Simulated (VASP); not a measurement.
# AlCr2C (P4/mmm) in VASP: relaxation of cell and atoms with PBE

Aim: the relaxation of cell and atoms of AlCr2C with PBE.

Everything below comes from runs of VASP 6.6.1. Logs are shortened: lines on timing, memory, paths and dates and some standing lists are left out, and cuts for length are marked.

### 1 The cell of the first run

Symmetry: P4/mmm, No. 123, tetragonal system. Conventional cell: a = 3.814 Å, b = 3.814 Å, c = 3.550 Å, α = 90.00°, β = 90.00°, γ = 90.00°. Within 3.4 Å of Al (site symmetry 4/mmm) lie 8 Cr at 2.61 Å and 8 C at 3.23 Å. Within 2.5 Å of Cr (site symmetry mmm) lie 2 C at 1.91 Å. Within 2.5 Å of C (site symmetry 4/mmm) lie 4 Cr at 1.91 Å.

The cell was built from a structure type or drawn by symmetry, and may not be a known phase.

### 2 Relaxation of cell and atoms, PBE

INCAR reads:

```
SYSTEM = AlCr2C
PREC     = Accurate       ! precision mode
ENCUT    = 600            ! plane-wave cutoff, eV
EDIFF    = 1E-7           ! SCF threshold, eV
ISMEAR   = 0              ! smearing method
SIGMA    = 0.1            ! smearing width, eV
LREAL    = .False.        ! projectors in reciprocal space
LASPH    = .True.         ! aspherical terms in the spheres
NELM     = 60             ! most SCF steps
ALGO     = Normal         ! electronic algorithm
ISIF     = 3              ! what is computed and relaxed
LWAVE    = .False.        ! write WAVECAR
LCHARG   = .False.        ! write CHGCAR
GGA      = PE             ! functional
IBRION   = 2              ! ionic algorithm
NSW      = 100            ! ionic steps
EDIFFG   = -0.01          ! ionic threshold
```

KPOINTS reads:

```
Automatic mesh
0
Gamma
  12 12 14
  0 0 0
```

POSCAR reads:

```
AlCr2C
1.0
    3.8137253396      0.0000000000      0.0000000000
    0.0000000000      3.8137253396      0.0000000000
    0.0000000000      0.0000000000      3.5496378062
Al Cr C
1 2 1
Direct
    0.5000000000      0.5000000000      0.0000000000
    0.5000000000      0.0000000000      0.5000000000
    0.0000000000      0.5000000000      0.5000000000
    0.0000000000      0.0000000000      0.5000000000
```

Potentials or basis: VASP PAW PBE potentials, release 64 (Al, Cr_pv, C).

The run is started by

```
$ cat potpaw_PBE.64/Al/POTCAR potpaw_PBE.64/Cr_pv/POTCAR potpaw_PBE.64/C/POTCAR > POTCAR
$ mpirun -np 1 vasp_std > vasp.out
```

OUTCAR:

```text
SYSTEM = AlCr2C
   PREC = Accurate
   ENCUT = 600
   EDIFF = 1E-7
   ISMEAR = 0
   LREAL = .False.
   LASPH = .True.
   NELM = 60
   ISIF = 3
   GGA = PE
   IBRION = 2
   NSW = 100
   EDIFFG = -0.01

 ion  position               nearest neighbor table
   1  0.500  0.500  0.000-   2 2.61   3 2.61   2 2.61   3 2.61   2 2.61   2 2.61   3 2.61   3 2.61

   2  0.500  0.000  0.500-   4 1.91   4 1.91   1 2.61   1 2.61   1 2.61   1 2.61   3 2.70   3 2.70
                             3 2.70   3 2.70
   3  0.000  0.500  0.500-   4 1.91   4 1.91   1 2.61   1 2.61   1 2.61   1 2.61   2 2.70   2 2.70
                             2 2.70   2 2.70
   4  0.000  0.000  0.500-   2 1.91   3 1.91   3 1.91   2 1.91

  LATTYP: Found a simple tetragonal cell.
 ALAT       =     3.8137253396
 C/A-ratio  =     0.9307533947

  Lattice vectors:

 A1 = (   3.8137253396,   0.0000000000,   0.0000000000)
 A2 = (   0.0000000000,   3.8137253396,   0.0000000000)
 A3 = (   0.0000000000,   0.0000000000,   3.5496378062)

Analysis of symmetry for initial positions (statically):
=====================================================================
 Subroutine PRICEL returns:
 Original cell was already a primitive cell.

 Routine SETGRP: Setting up the symmetry group for a
 simple tetragonal supercell.

 Subroutine GETGRP returns: Found 16 space group operations
 (whereof 16 operations were pure point group operations)
 out of a pool of 16 trial point group operations.

The static configuration has the point symmetry D_4h.

Analysis of symmetry for dynamics (positions and initial velocities):
=====================================================================
 Subroutine PRICEL returns:
 Original cell was already a primitive cell.

 Routine SETGRP: Setting up the symmetry group for a
 simple tetragonal supercell.

 Subroutine GETGRP returns: Found 16 space group operations
 (whereof 16 operations were pure point group operations)
 out of a pool of 16 trial point group operations.

The dynamic configuration has the point symmetry D_4h.

 Subroutine INISYM returns: Found 16 space group operations
 (whereof 16 operations are pure point group operations),
 and found     1 'primitive' translations

----------------------------------------------------------------------------------------

                                     Primitive cell

  volume of cell :      51.6277

[... 99 lines left out ...]
   ISYM   =      2    0-nonsym 1-usesym 2-fastsym
   POTIM  = 0.5000    time-step for ionic-motion
   TEBEG  =    0.0;   TEEND  =   0.0 temperature during run
   PSTRESS=    0.0 pullay stress
   NELECT =      31.0000    total number of electrons
   NUPDOWN=      -1.0000    fix difference up-down
   EMIN   =  10.00;   EMAX   =-10.00  energy-range for DOS
   EFERMI =   0.00;   METHOD = LEGACY
   ISMEAR =     0;   SIGMA  =   0.10  broadening in eV -4-tet -1-fermi 0-gaus
   EFERMI_NEDOS =   21; number of points for ismear=-14 and -15
   IALGO  =     38    algorithm
   IMIX   =      4    mixing-type and parameters
     AMIX     =   0.40;   BMIX     =  1.00
     AMIX_MAG =   1.60;   BMIX_MAG =  1.00
  volume/ion in A,a.u.               =      12.91        87.10
  Fermi-wavevector in a.u.,A,eV,Ry     =   1.381130  2.609957 25.953372  1.907519
  Thomas-Fermi vector in A             =   2.505943
   LORBIT       =      0    0 simple, 1 ext, 2 COOP (PROOUT), +10 PAW based schemes
   GGA     = PE    functional components
   LHFCALC =     F    Hartree Fock is set to
   AEXX    =    0.0000 exact exchange contribution
   IVDW    =     0    specifies the selected vdW correction
   LEPSILON=     F    determine dielectric tensor
   LRPA    =     F    only Hartree local field effects (RPA)
 conjugate gradient relaxation of ions
 non-spin polarized calculation
 Gauss-broadening in eV      SIGMA  =   0.10
  energy-cutoff  :      600.00
  volume of cell :       51.63
 maximum number of plane-waves:      1756
   NGX = 15   NGY = 15   NGZ = 15

--------------------------------------- Ionic step        1  -------------------------------------------

 number of electron      30.9999985 magnetization

 Free energy of the ion-electron system (eV)
  ---------------------------------------------------
  ext. energy  EPLUGINS =         0.00000000
  ---------------------------------------------------
  free energy    TOTEN  =       -30.29787672 eV

  energy without entropy =      -30.27969819  energy(sigma->0) =      -30.28878745

------------------------ aborting loop because EDIFF is reached ----------------------------------------

  FORCE on cell =-STRESS in cart. coord.  units (eV):
  Direction    XX          YY          ZZ          XY          YZ          ZX
  --------------------------------------------------------------------------------------
  -------------------------------------------------------------------------------------
  Total        0.0357640      0.0357640     -0.1544256      0.0000000     -0.0000000      0.0000000
  in kB        1.1098737      1.1098737     -4.7923326      0.0000000     -0.0000000      0.0000000
  external PRESSURE =      -0.8575284 kB  Pullay stress =       0.0000000 kB
[... 139 lines left out ...]
--------------------------------------- Ionic step        5  -------------------------------------------

 number of electron      30.9999985 magnetization

 Free energy of the ion-electron system (eV)
  ---------------------------------------------------
  ext. energy  EPLUGINS =         0.00000000
  ---------------------------------------------------
  free energy    TOTEN  =       -30.29830381 eV

  energy without entropy =      -30.28000691  energy(sigma->0) =      -30.28915536

 E-fermi :   7.3337     XC(G=0): -11.6160

 val. band max:        7.3283735387   @ k =   0.4167   0.2500   0.2857
 cond. band min:       7.3355197110   @ k =   0.4167   0.2500   0.1429
 fundamental gap:      0.0071461722
 Fermi energy:         7.3337339258

 k-point     1 :       0.0000    0.0000    0.0000
  band No.  band energies     occupation
      1     -35.6208      2.00000
      2     -35.5801      2.00000
      3     -35.5801      2.00000
      4     -35.5623      2.00000
      5     -35.2717      2.00000
      6     -35.2717      2.00000
[... 505 lines left out ...]
      6     -35.2173      2.00000
[... 11 lines left out ...]
     18       8.2910      0.00000
     19      10.0182      0.00000

 [... further k-points ...]

------------------------ aborting loop because EDIFF is reached ----------------------------------------

  FORCE on cell =-STRESS in cart. coord.  units (eV):
  Direction    XX          YY          ZZ          XY          YZ          ZX
  --------------------------------------------------------------------------------------
  -------------------------------------------------------------------------------------
  Total        0.0068363      0.0068363     -0.0036922      0.0000000     -0.0000000      0.0000000
  in kB        0.2128456      0.2128456     -0.1149548      0.0000000     -0.0000000      0.0000000
  external PRESSURE =       0.1035788 kB  Pullay stress =       0.0000000 kB
[... 19 lines left out ...]
  FREE ENERGIE OF THE ION-ELECTRON SYSTEM (eV)
  ---------------------------------------------------
  free  energy   TOTEN  =       -30.2983038144 eV

  energy  without entropy=      -30.2800069087  energy(sigma->0) =      -30.28915536

 reached required accuracy - stopping structural energy minimisation
```

CONTCAR:

```text
AlCr2C
   1.00000000000000
     3.8170321839763957    0.0000000000000000    0.0000000000000000
     0.0000000000000000    3.8170321839763957   -0.0000000000000000
     0.0000000000000000   -0.0000000000000000    3.5319735861506092
  Al              Cr              C
     1     2     1
Direct
     0.5000000000000000    0.5000000000000000    0.0000000000000000
     0.5000000000000000    0.0000000000000000    0.5000000000000000
     0.0000000000000000    0.5000000000000000    0.5000000000000000
     0.0000000000000000    0.0000000000000000    0.5000000000000000

  0.00000000E+00  0.00000000E+00  0.00000000E+00
  0.00000000E+00  0.00000000E+00  0.00000000E+00
  0.00000000E+00  0.00000000E+00  0.00000000E+00
  0.00000000E+00  0.00000000E+00  0.00000000E+00
```

Run time: 5.5 min. Hardware: 1 thread of Intel Xeon 6975P-C (Granite Rapids), shared host; peak memory 0.39 GiB.

Results:

```yaml
Free_energy: -30.2983 eV
Relaxed_volume: 12.86 Å³/atom
Relaxed_cell: a = 3.817 Å, b = 3.817 Å, c = 3.532 Å, α = 90.00°, β = 90.00°, γ = 90.00°
Space_group_after_relaxing_to_0.1_Å: P4/mmm (No. 123)
Energy_gained_by_relaxing: 0.1 meV/atom
Ionic_steps: 5
Pressure_after_relaxing: 0.0 GPa
Band_gap_on_the_k_mesh: zero (an odd number of electrons rules out a gap without spin polarisation)
```

The path:
| step | energy change (eV) | largest force (eV/Å) | pressure (GPa) | volume (Å³) |
| --- | --- | --- | --- | --- |
| 1 | 0.0000 | 0.0000 | -0.09 | 51.63 |
| 2 | -0.0003 | 0.0000 | -0.09 | 51.58 |
| 3 | -0.0004 | 0.0000 | -0.11 | 51.50 |
| 4 | -0.0004 | 0.0000 | 0.20 | 51.40 |
| 5 | -0.0004 | 0.0000 | 0.01 | 51.46 |

Final structure:
```
Al Cr C
1.0
     3.81703    0.00000    0.00000
     0.00000    3.81703    0.00000
     0.00000    0.00000    3.53197
Al Cr C
1 2 1
Direct
  0.50000 0.50000 0.00000
  0.50000 0.00000 0.50000
  0.00000 0.50000 0.50000
  0.00000 0.00000 0.50000
```

Levels at points of the mesh, in eV from the Fermi level:
```
           k point  band 12  band 13  band 14  band 15  band 16  band 17  band 18  band 19
(0.00, 0.00, 0.00)    -1.47    -0.78    -0.78    -0.56    -0.40     0.79     0.79     1.21
(0.50, 0.00, 0.00)    -2.09    -1.11    -0.98    -0.94    -0.15     0.12     0.26     3.17
(0.50, 0.50, 0.00)    -2.37    -2.37    -1.86    -0.40    -0.40     0.96     1.08     2.82
(0.00, 0.00, 0.50)    -1.83    -0.72    -0.72     0.47     0.55     0.55     0.86     1.12
(0.50, 0.00, 0.50)    -2.46    -1.08    -0.58    -0.43     0.30     0.82     0.93     1.54
(0.50, 0.50, 0.50)    -1.42    -0.64    -0.64    -0.16    -0.16     0.70     0.92     0.92
```

Caveat: the run has no spin polarisation. Spin polarisation is off, so any magnetic state and its effect on volume and gap are missing.
